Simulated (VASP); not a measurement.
# I: single point with PBE

Crystal: I.

```
I
1.0
     0.00000    3.93254    3.93254
     3.93254    0.00000    3.93254
     3.93254    3.93254    0.00000
I
2
Direct
  0.87500 0.87500 0.87500
  0.12500 0.12500 0.12500
```

* Program: VASP 6.6.1
* Task: single point
* Functional: PBE
* Potentials or basis: VASP PAW PBE potentials, release 64 (I)
* Cutoff: 500 eV
* k mesh: 10 × 10 × 10
* Occupations: fermi-dirac, width 0.1 eV
* Spin: no spin polarisation

```json
{
 "Pressure": "0.0 GPa",
 "Band gap on the k mesh": "zero (bands 7 and 8 overlap by 1.16 eV)"
}
```

Levels at points of the mesh, in eV from the Fermi level:
| k point | band 5 | band 6 | band 7 | band 8 | band 9 | band 10 |
| --- | --- | --- | --- | --- | --- | --- |
| (0.00, 0.00, 0.00) | -2.50 | -0.81 | -0.81 | -0.81 | 4.46 | 6.97 |
| (0.50, 0.00, 0.00) | -2.82 | -0.30 | -0.30 | -0.12 | 6.26 | 6.41 |
| (0.50, 0.50, 0.00) | -1.64 | -1.64 | 0.35 | 0.35 | 5.76 | 5.76 |

Run time: 51 s on 1 thread of Intel Xeon 8481C, with other jobs on the host, peak memory 0.28 GiB.

Caveat: spin-orbit coupling is left out, which moves the levels of the heavy elements.
